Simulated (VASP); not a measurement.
Crystal: KNaBr2.

```xyz
4
Lattice="2.2092 1.2755 7.3203 -2.2092 1.2755 7.3203 0.0000 -2.5510 7.3203" Properties=species:S:1:pos:R:3 pbc="T T T"
Na    2.2092    1.2755    7.3203
K     0.0000    0.0000   10.9804
Br    0.0000    0.0000    5.6818
Br    0.0000    0.0000   16.2791
```

Base run:

| Property | Result |
| --- | --- |
| Program | VASP 6.6.1 |
| Functional | PBE |
| Potentials or basis | VASP PAW PBE potentials, release 64 (Na_pv, K_sv, Br) |
| Cutoff | 500 eV |
| k mesh | 4 × 4 × 4 |
| Occupations | gaussian, width 0.01 eV |
| Spin | no spin polarisation |

Its results: band gap on the k mesh 4.26 eV; pressure 0.8 GPa; largest force 0.004 eV/Å.

Question: The run is repeated on the same cell with these changes: functional from PBE to PBEsol. What comes out?

Answer: Band gap on the k mesh 4.10 eV; pressure -0.3 GPa; largest force 0.017 eV/Å.

PBEsol binds more tightly than PBE, so the same cell stands under less pressure.

Caveats: the PAW data sets were made with another functional, which shifts forces and pressure a little (at least some runs).

A k mesh can miss the band edges.

Wall time of the runs with 4 atoms in the input: PBEsol single point, 1.7 min on one MPI rank of Intel Xeon 8481C; PBE single point, 1.9 min on one MPI rank of Intel Xeon (Emerald Rapids). Launch command: `mpirun -np 1 vasp_std > vasp.out`. This isn't a like-for-like benchmark. The hosts were shared with other jobs, which can slow a run.
